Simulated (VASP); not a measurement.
Wanted: the native input for a VASP 6.6.1 run.

```yaml
Task: single point
Functional: HSE06
Potentials_or_basis: VASP PAW PBE potentials, release 64 (Mg, In_d, N)
Cutoff: 520 eV
k_mesh: 4 × 4 × 4
Occupations: gaussian, width 0.01 eV
Spin: no spin polarisation
Dipole_correction: no
Grid_for_exact_exchange_PRECFOCK: Fast
Further_INCAR_settings: ALGO = Normal; EDIFF = 1e-06; NBANDS = 27
Share_of_exact_exchange: 0.25
Screening_parameter: 0.2079 1/Å
```

MgIn2N2:

```
CELL_PARAMETERS angstrom
1.65261 0.95413 7.69350
-1.65261 0.95413 7.69350
0.00000 -1.90827 7.69350
ATOMIC_POSITIONS crystal
Mg 0.00000 0.00000 0.00000
In 0.43915 0.43915 0.43915
In 0.56085 0.56085 0.56085
N 0.27686 0.27686 0.27686
N 0.72314 0.72314 0.72314
```

One way to write it, as run:

POSCAR

```
MgIn2N2
1.0
    1.6526086360      0.9541340409      7.6934971924
   -1.6526086360      0.9541340409      7.6934971924
    0.0000000000     -1.9082680818      7.6934971924
Mg In N
1 2 2
Direct
    0.0000000000      0.0000000000      0.0000000000
    0.4391451762      0.4391451762      0.4391451762
    0.5608548238      0.5608548238      0.5608548238
    0.2768625334      0.2768625334      0.2768625334
    0.7231374666      0.7231374666      0.7231374666
```

INCAR.step1

```
ALGO = Normal
EDIFF = 1E-5
ENCUT = 520
GGA = PE
ISIF = 2
ISMEAR = 0
KPAR = 2
LASPH = T
LCHARG = F
LREAL = F
LWAVE = T
NBANDS = 27
NELM = 100
PREC = Accurate
SIGMA = 0.01
```

INCAR.step2

```
ALGO = Normal
EDIFF = 1E-6
ENCUT = 520
GGA = PE
HFSCREEN = 0.2079
ISIF = 2
ISMEAR = 0
ISTART = 1
KPAR = 2
LASPH = T
LCHARG = F
LHFCALC = T
LREAL = F
LWAVE = F
NBANDS = 27
NELM = 100
PREC = Accurate
PRECFOCK = Fast
SIGMA = 0.01
```

KPOINTS

```
k-points
0
Gamma
  4 4 4
```

Potentials or basis: VASP PAW PBE potentials, release 64 (Mg, In_d, N).

Command:

```sh
$ cat potpaw_PBE.64/Mg/POTCAR potpaw_PBE.64/In_d/POTCAR potpaw_PBE.64/N/POTCAR > POTCAR
$ cp INCAR.step1 INCAR
$ mpirun -np 2 vasp_std > vasp.out
$ cp INCAR.step2 INCAR
$ mpirun -np 2 vasp_std > vasp.out
```

It gave:

```yaml
Pressure: -1.1 GPa
Largest_force: 0.184 eV/Å
Band_gap_on_the_k_mesh: 1.11 eV
```

Caveat: the k points lie up to 0.55 Å⁻¹ apart; the PAW data sets were made with another functional, which shifts forces and pressure a little; spin-orbit coupling is left out, which moves the levels of the heavy elements.

Wall time 88 min on 2 MPI ranks on Intel(R) Xeon(R) Platinum 8259CL CPU @ 2.50GHz (Skylake/Cascade Lake) (shared host), peak memory 0.66 GiB a rank.
